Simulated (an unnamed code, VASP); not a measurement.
## Two plane-wave programs on Ti3H

INCAR

```
SYSTEM = Ti3H
PREC     = Accurate       ! precision mode
ENCUT    = 520            ! plane-wave cutoff, eV
EDIFF    = 1E-6           ! SCF threshold, eV
ISMEAR   = 0              ! smearing method
SIGMA    = 0.1            ! smearing width, eV
LREAL    = .False.        ! projectors in reciprocal space
LASPH    = .True.         ! aspherical terms in the spheres
NELM     = 60             ! most SCF steps
ALGO     = Normal         ! electronic algorithm
ISIF     = 2              ! what is computed and relaxed
LWAVE    = .False.        ! write WAVECAR
LCHARG   = .False.        ! write CHGCAR
LDIPOL   = .True.       
IDIPOL   = 3            
DIPOL    = 0.5 0.5 0.308
GGA      = PE             ! functional
NBANDS   = 47             ! bands
```

File KPOINTS:

```
Automatic mesh
0
Gamma
  6 6 1
  0 0 0
```

File POSCAR:

```
Ti3H
1.0
    4.6037402166      0.0000000000      0.0000000000
   -2.3018701083      3.9869559800      0.0000000000
    0.0000000000      0.0000000000     22.4968207969
Ti H
6 2
Direct
    0.6666666667      0.3333333333      0.1778029010
    0.3333333333      0.6666666667      0.2195747826
    0.0000000000      0.0000000000      0.2613466643
    0.6666666667      0.3333333333      0.2980472831
    0.3333333333      0.6666666667      0.3304570154
    0.0000000000      0.0000000000      0.3776898467
    0.2592793429      0.7407206571      0.3976926730
    0.4073873238      0.5926126762      0.3976926730
```

Input for the unnamed code:

```yaml
crystal:
  lattice:
    - [4.6037402166, 0.0, 0.0]
    - [-2.3018701083, 3.98695598, 0.0]
    - [0.0, 0.0, 22.4968207969]
  atoms:
    - { symbol: Ti, position: [0.6666666667, 0.3333333333, 0.177802901] }
    - { symbol: Ti, position: [0.3333333333, 0.6666666667, 0.2195747826] }
    - { symbol: Ti, position: [0.0, 0.0, 0.2613466643] }
    - { symbol: Ti, position: [0.6666666667, 0.3333333333, 0.2980472831] }
    - { symbol: Ti, position: [0.3333333333, 0.6666666667, 0.3304570154] }
    - { symbol: Ti, position: [0.0, 0.0, 0.3776898467] }
    - { symbol: H, position: [0.2592793429, 0.7407206571, 0.397692673] }
    - { symbol: H, position: [0.4073873238, 0.5926126762, 0.397692673] }
basis:
  ecutwfc: 420
kpoints:
  mp_grid: { grid: [6, 6, 1] }
hamiltonian:
  xc: pbe
  pseudopotentials: { kind: paw, paw: { folder: soft_1 } }
scf:
  occupations: { method: gaussian, width: 0.1 }
output:
  forces: true
  eigenvalues: true
efield:
  axis: 3
  dipole_correction: true
  ramp_width: 0.04
```

Alike in both runs: task single point; functional PBE; k mesh 6 × 6 × 1; occupations gaussian, width 0.1 eV; no spin polarisation.

|  | VASP | unnamed code |
| --- | --- | --- |
| version | VASP 6.6.1 | unnamed code |
| potentials or method | VASP PAW PBE potentials, release 64 (Ti_sv, H) | scalar-relativistic, plane waves, PAW |
| plane-wave cutoff (eV) | 520 | 420 |
| valence electrons in the cell | 74 | 74 |

VASP gave:

* gap on the k mesh at the Fermi level (eV): none
* rms of the force components (eV/Å): 0.885

Question: Estimate the unnamed code's values.

Answer: gap on the k mesh at the Fermi level (eV): none; rms of the force components (eV/Å): 0.884.

Atom by atom the forces differ by 0.005 eV/Å (rms over components). A gap of «none» marks a metal or a gap that the smearing closes. The functional is the same, so the differences come from potentials, cutoffs and numerics.

Time and hardware:

- unnamed code: 30 s of wall time on 1 thread of an Intel Xeon Platinum 8488C (Sapphire Rapids), started by `dft run input.yaml --threads 1 --pin off --max-ram 3072MiB --backend cpu --events-out ev --progress --plain --runs-dir out`.

Each run was timed once on a shared host, so it is rough. A run may also have computed things that aren't shown. The unnamed code was a development build.
